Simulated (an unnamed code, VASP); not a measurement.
SiNi: VASP beside the unnamed code

```
CELL_PARAMETERS angstrom
0.00000 3.52731 6.02074
5.22084 0.00000 6.02074
5.22084 3.52731 0.00000
ATOMIC_POSITIONS crystal
Si 0.25052 0.32684 0.49948
Si 0.75052 0.82684 0.99948
Si 0.24948 0.17316 0.00052
Si 0.74948 0.67316 0.50052
Si 0.17316 0.74948 0.57684
Si 0.67316 0.24948 0.07684
Si 0.32684 0.75052 0.92316
Si 0.82684 0.25052 0.42316
Ni 0.21496 0.47712 0.03504
Ni 0.71496 0.97712 0.53504
Ni 0.28504 0.02288 0.46496
Ni 0.78504 0.52288 0.96496
Ni 0.02288 0.78504 0.22712
Ni 0.52288 0.28504 0.72712
Ni 0.47712 0.71496 0.27288
Ni 0.97712 0.21496 0.77288
```

Alike in both runs: task single point; functional PBE; k mesh 4 × 4 × 4; occupations fermi-dirac, width 1 eV; no spin polarisation.

```csv
,VASP,unnamed code
version,VASP 6.6.1,unnamed code
potentials or method,"VASP PAW PBE potentials, release 64 (Si, Ni)",plane-wave PAW DFT
plane-wave cutoff (eV),600,420
valence electrons in the cell,112,176
```

|  | VASP | unnamed code | unnamed code less VASP |
| --- | --- | --- | --- |
| rms of the force components (eV/Å) | 0.005 | 0.000 | -0.0050 |

Atom by atom the forces differ by 0.006 eV/Å (rms over components). VASP's potentials hold 112 valence electrons a cell and the unnamed code's 176, so a difference there can come from the potentials and not from the codes.

Time and hardware:

|  | VASP | unnamed code |
| --- | --- | --- |
| wall time | not given | 9.1 s |
| run on | 1 core | 8 threads |
| processor | virtual AMD Turin | Arm Neoverse N1 |
| launch command | `mpirun -np 1 vasp_std > vasp.out` | `dft run input.yaml --threads 8 --pin off --max-ram 19783MiB --backend cpu --events-out ev --progress --plain --runs-dir out` |

Each run was timed once on a host shared with other jobs, which can slow it. A time includes anything else that the run computed. The unnamed code was a development build.
